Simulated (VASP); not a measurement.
# Li (Im-3m) in VASP: relaxation of cell and atoms with PBE+D3(BJ)

Aim: the relaxation of cell and atoms of Li with PBE+D3(BJ).

Program: VASP 6.6.1. These are calculated values, not measurements. Logs are shortened: lines on timing, memory, paths and dates and some standing lists are left out, and cuts for length are marked.

**1. The cell of the first run**

Symmetry: Im-3m, No. 229, cubic system. The conventional cell has a = 3.321 Å, b = 3.321 Å, c = 3.321 Å, α = 90.00°, β = 90.00°, γ = 90.00°. Within 3.8 Å of Li (site symmetry m-3m) lie 14 Li at 2.88 to 3.32 Å.

**2. Relaxation of cell and atoms, PBE+D3(BJ)**

Contents of INCAR:

```
SYSTEM = Li
  PREC = Accurate
  ENCUT = 750
  EDIFF = 1E-7
  ISMEAR = 0
  SIGMA = 0.1
  LREAL = .FALSE.
  LASPH = .TRUE.
  NELM = 120
  ALGO = Normal
  ISIF = 3
  LWAVE = .FALSE.
  LCHARG = .FALSE.
  GGA = PE
  IVDW = 12
  IBRION = 2
  NSW = 100
  EDIFFG = -0.002
  GGA_COMPAT = .FALSE.
  NELMIN = 4
```

Contents of KPOINTS:

```
Automatic mesh
0
G
  18 18 18
  0 0 0
```

Contents of POSCAR:

```
Li
1.0
   -1.6605382403      1.6605382403      1.6605382403
    1.6605382403     -1.6605382403      1.6605382403
    1.6605382403      1.6605382403     -1.6605382403
Li
1
Direct
    0.0000000000      0.0000000000      0.0000000000
```

Potentials or basis: VASP PAW PBE potentials, release 64 (Li_sv).

Launch:

```sh
> cat potpaw_PBE.64/Li_sv/POTCAR > POTCAR
> mpirun -np 1 vasp_std > vasp.out
```

OUTCAR:

```text
SYSTEM = Li
   PREC = Accurate
   ENCUT = 750
   EDIFF = 1E-7
   ISMEAR = 0
   LREAL = .FALSE.
   LASPH = .TRUE.
   NELM = 120
   ISIF = 3
   GGA = PE
   IVDW = 12
   IBRION = 2
   NSW = 100
   EDIFFG = -0.002
   NELMIN = 4
 IVDW          = 12

 ion  position               nearest neighbor table
   1  0.000  0.000  0.000-

  LATTYP: Found a body centered cubic cell.
 ALAT       =     3.3210764806

  Lattice vectors:

 A1 = (  -1.6605382403,   1.6605382403,   1.6605382403)
 A2 = (   1.6605382403,  -1.6605382403,   1.6605382403)
 A3 = (   1.6605382403,   1.6605382403,  -1.6605382403)

Analysis of symmetry for initial positions (statically):
=====================================================================
 Subroutine PRICEL returns:
 Original cell was already a primitive cell.

 Routine SETGRP: Setting up the symmetry group for a
 body centered cubic supercell.

 Subroutine GETGRP returns: Found 48 space group operations
 (whereof 48 operations were pure point group operations)
 out of a pool of 48 trial point group operations.

The static configuration has the point symmetry O_h .

Analysis of symmetry for dynamics (positions and initial velocities):
=====================================================================
 Subroutine PRICEL returns:
 Original cell was already a primitive cell.

 Routine SETGRP: Setting up the symmetry group for a
 body centered cubic supercell.

 Subroutine GETGRP returns: Found 48 space group operations
 (whereof 48 operations were pure point group operations)
 out of a pool of 48 trial point group operations.

The dynamic configuration has the point symmetry O_h .

 Subroutine INISYM returns: Found 48 space group operations
 (whereof 48 operations are pure point group operations),
 and found     1 'primitive' translations

----------------------------------------------------------------------------------------

                                     Primitive cell

  volume of cell :      18.3150

  direct lattice vectors                    reciprocal lattice vectors
    -1.660538240  1.660538240  1.660538240     0.000000000  0.301107188  0.301107188
     1.660538240 -1.660538240  1.660538240     0.301107188  0.000000000  0.301107188
     1.660538240  1.660538240 -1.660538240     0.301107188  0.301107188  0.000000000

  length of vectors
     2.876136600  2.876136600  2.876136600     0.425829869  0.425829869  0.425829869

  position of ions in fractional coordinates (direct lattice)
     0.000000000  0.000000000  0.000000000

  ion indices of the primitive-cell ions
   primitive index   ion index
                 1           1

----------------------------------------------------------------------------------------

 KPOINTS: Automatic mesh

Automatic generation of k-mesh.
 Grid dimensions read from file:
 generate k-points for:   18   18   18

 Generating k-lattice:

  Cartesian coordinates                     Fractional coordinates (reciprocal lattice)
     0.000000000  0.016728177  0.016728177     0.055555556  0.000000000  0.000000000
     0.016728177  0.000000000  0.016728177     0.000000000  0.055555556  0.000000000
     0.016728177  0.016728177  0.000000000     0.000000000  0.000000000  0.055555556

  Length of vectors
     0.023657215  0.023657215  0.023657215

  Shift w.r.t. Gamma in fractional coordinates (k-lattice)
     0.000000000  0.000000000  0.000000000

 Subroutine IBZKPT returns following result:
 ===========================================

 Found    195 irreducible k-points:

 Following reciprocal coordinates:
            Coordinates               Weight
  0.000000  0.000000  0.000000      1.000000
  0.055556  0.000000  0.000000     12.000000
  0.111111  0.000000  0.000000     12.000000
  0.166667  0.000000  0.000000     12.000000
  0.222222  0.000000  0.000000     12.000000
  0.277778  0.000000  0.000000     12.000000
[... 16 lines left out ...]
  0.333333  0.111111 -0.000000     48.000000
  0.388889  0.111111  0.000000     48.000000
 [... further k-points ...]
   k-points           NKPTS =    195   k-points in BZ     NKDIM =    195   number of bands    NBANDS=      5
   number of dos      NEDOS =    301   number of ions     NIONS =      1
   total plane-waves  NPLWV =  21952
   dimension x,y,z NGX =    28 NGY =   28 NGZ =   28
   dimension x,y,z NGXF=    56 NGYF=   56 NGZF=   56
   ions per type =               1
   NGX,Y,Z   is equivalent  to a cutoff of  16.18, 16.18, 16.18 a.u.
   NGXF,Y,Z  is equivalent  to a cutoff of  32.37, 32.37, 32.37 a.u.
 SYSTEM =  Li
   PREC   = accura    normal or accurate (medium, high low for compatibility)
   ISTART =      0    job   : 0-new  1-cont  2-samecut
   ICHARG =      2    charge: 1-file 2-atom 10-const
   ISPIN  =      1    spin polarized calculation?
   LNONCOLLINEAR =      F non collinear calculations
   LSORBIT =      F    spin-orbit coupling
   LASPH  =      T    aspherical Exc in radial PAW
   ENCUT  =  750.0 eV  55.12 Ry    7.42 a.u.   6.42  6.42  6.42*2*pi/ulx,y,z
   NELM   =    120;   NELMIN=  4; NELMDL= -5     # of ELM steps
   EDIFF  = 0.1E-06   stopping-criterion for ELM
   LREAL  =      F    real-space projection
   EDIFFG = -.2E-02   stopping-criterion for IOM
   NSW    =    100    number of steps for IOM
   IBRION =      2    ionic relax: 0-MD 1-quasi-New 2-CG
   NFREE  =      1    steps in history (QN), initial steepest desc. (CG)
   ISIF   =      3    stress and relaxation
   ISYM   =      2    0-nonsym 1-usesym 2-fastsym
   POTIM  = 0.5000    time-step for ionic-motion
   TEBEG  =    0.0;   TEEND  =   0.0 temperature during run
   PSTRESS=    0.0 pullay stress
   NELECT =       3.0000    total number of electrons
   NUPDOWN=      -1.0000    fix difference up-down
   EMIN   =  10.00;   EMAX   =-10.00  energy-range for DOS
   EFERMI =   0.00;   METHOD = LEGACY
   ISMEAR =     0;   SIGMA  =   0.10  broadening in eV -4-tet -1-fermi 0-gaus
   EFERMI_NEDOS =   21; number of points for ismear=-14 and -15
   IALGO  =     38    algorithm
   IMIX   =      4    mixing-type and parameters
     AMIX     =   0.40;   BMIX     =  1.00
     AMIX_MAG =   1.60;   BMIX_MAG =  1.00
  volume/ion in A,a.u.               =      18.31       123.60
  Fermi-wavevector in a.u.,A,eV,Ry     =   0.895735  1.692694 10.916523  0.802342
  Thomas-Fermi vector in A             =   2.018105
   LORBIT       =      0    0 simple, 1 ext, 2 COOP (PROOUT), +10 PAW based schemes
   GGA     = PE    functional components
   LHFCALC =     F    Hartree Fock is set to
   AEXX    =    0.0000 exact exchange contribution
   IVDW    =    12    specifies the selected vdW correction
   LEPSILON=     F    determine dielectric tensor
   LRPA    =     F    only Hartree local field effects (RPA)
 conjugate gradient relaxation of ions
 non-spin polarized calculation
 Gauss-broadening in eV      SIGMA  =   0.10
  energy-cutoff  :      750.00
  volume of cell :       18.31
 maximum number of plane-waves:       887
 NGX is ok and might be reduce to    28

--------------------------------------- Ionic step        1  -------------------------------------------

 number of electron       2.9999998 magnetization

 Free energy of the ion-electron system (eV)
  ---------------------------------------------------
  ext. energy  EPLUGINS =         0.00000000
  ---------------------------------------------------
  free energy    TOTEN  =        -1.89706718 eV

  energy without entropy =       -1.89456869  energy(sigma->0) =       -1.89581794

------------------------ aborting loop because EDIFF is reached ----------------------------------------

 Edisp (eV)   -0.18708

 E8    (eV) :    -0.0777

  FORCE on cell =-STRESS in cart. coord.  units (eV):
  Direction    XX          YY          ZZ          XY          YZ          ZX
  --------------------------------------------------------------------------------------
  -------------------------------------------------------------------------------------
  Total      -0.01597    -0.01597    -0.01597    -0.00000    -0.00000     0.00000
  in kB      -1.39709    -1.39709    -1.39709    -0.00000    -0.00000     0.00000
  external pressure =       -1.40 kB  Pullay stress =        0.00 kB
[... 59 lines left out ...]
  energy  without entropy=       -2.0816828072  energy(sigma->0) =       -2.08293201

--------------------------------------- Ionic step        3  -------------------------------------------

 number of electron       2.9999999 magnetization

 Free energy of the ion-electron system (eV)
  ---------------------------------------------------
  ext. energy  EPLUGINS =         0.00000000
  ---------------------------------------------------
  free energy    TOTEN  =        -1.89554375 eV

  energy without entropy =       -1.89304545  energy(sigma->0) =       -1.89429460

 E-fermi :   0.9508     XC(G=0):  -7.3175

 val. band max:        0.9285398724   @ k =   0.2778   0.2222   0.0000
 cond. band min:       0.9761488691   @ k =   0.3333   0.1667   0.0000
 fundamental gap:      0.0476089968
 Fermi energy:         0.9507748154

 k-point     1 :       0.0000    0.0000    0.0000
  band No.  band energies     occupation
      1     -45.3941      2.00000
      2      -2.7664      2.00000
      3      16.7439      0.00000
      4      16.7439      0.00000
      5      16.7439      0.00000

 k-point     2 :       0.0556    0.0000    0.0000
  band No.  band energies     occupation
      1     -45.3932      2.00000
      2      -2.7055      2.00000
      3      16.3104      0.00000
      4      16.4067      0.00000
      5      16.6285      0.00000
[... 169 lines left out ...]
 k-point    24 :       0.3889    0.1111    0.0000
  band No.  band energies     occupation
      1     -45.3644      2.00000
      2       1.0551      0.13998
      3       5.0957      0.00000
      4      10.8926      0.00000
      5      12.7547      0.00000

 [... further k-points ...]

------------------------ aborting loop because EDIFF is reached ----------------------------------------

 Edisp (eV)   -0.18867

 E8    (eV) :    -0.0784

  FORCE on cell =-STRESS in cart. coord.  units (eV):
  Direction    XX          YY          ZZ          XY          YZ          ZX
  --------------------------------------------------------------------------------------
  -------------------------------------------------------------------------------------
  Total       0.00001     0.00001     0.00001     0.00000     0.00000    -0.00000
  in kB       0.00095     0.00095     0.00095     0.00000     0.00000    -0.00000
  external pressure =        0.00 kB  Pullay stress =        0.00 kB
[... 16 lines left out ...]
  FREE ENERGIE OF THE ION-ELECTRON SYSTEM (eV)
  ---------------------------------------------------
  free  energy   TOTEN  =        -2.0842167272 eV

  energy  without entropy=       -2.0817184215  energy(sigma->0) =       -2.08296757

 reached required accuracy - stopping structural energy minimisation
```

It took 45 s on 1 thread of Intel Xeon (Emerald Rapids), shared host; peak memory 0.17 GiB.

Results:

* Free energy: -2.0842 eV
* Relaxed volume: 18.16 Å³/atom
* Relaxed cell: a = 2.868 Å, b = 2.868 Å, c = 2.868 Å, α = 109.47°, β = 109.47°, γ = 109.47°
* Space group after relaxing (to 0.1 Å): Im-3m (No. 229)
* Energy gained by relaxing: 0.1 meV/atom
* Ionic steps: 3
* Pressure after relaxing: 0.0 GPa
* Band gap on the k mesh: zero (an odd number of electrons rules out a gap without spin polarisation)
* Dispersion energy per atom: -0.189 eV

Final structure:
```cif
data_structure
_symmetry_space_group_name_H-M 'P 1'
_symmetry_Int_Tables_number 1
_cell_length_a 2.8681
_cell_length_b 2.8681
_cell_length_c 2.8681
_cell_angle_alpha 109.471
_cell_angle_beta 109.471
_cell_angle_gamma 109.471
_cell_volume 18.16
loop_
_atom_site_label
_atom_site_type_symbol
_atom_site_fract_x
_atom_site_fract_y
_atom_site_fract_z
_atom_site_occupancy
Li1 Li 0.00000 0.00000 0.00000 1
```

The gap in the log of VASP goes by the Fermi energy; the results here count the filled bands.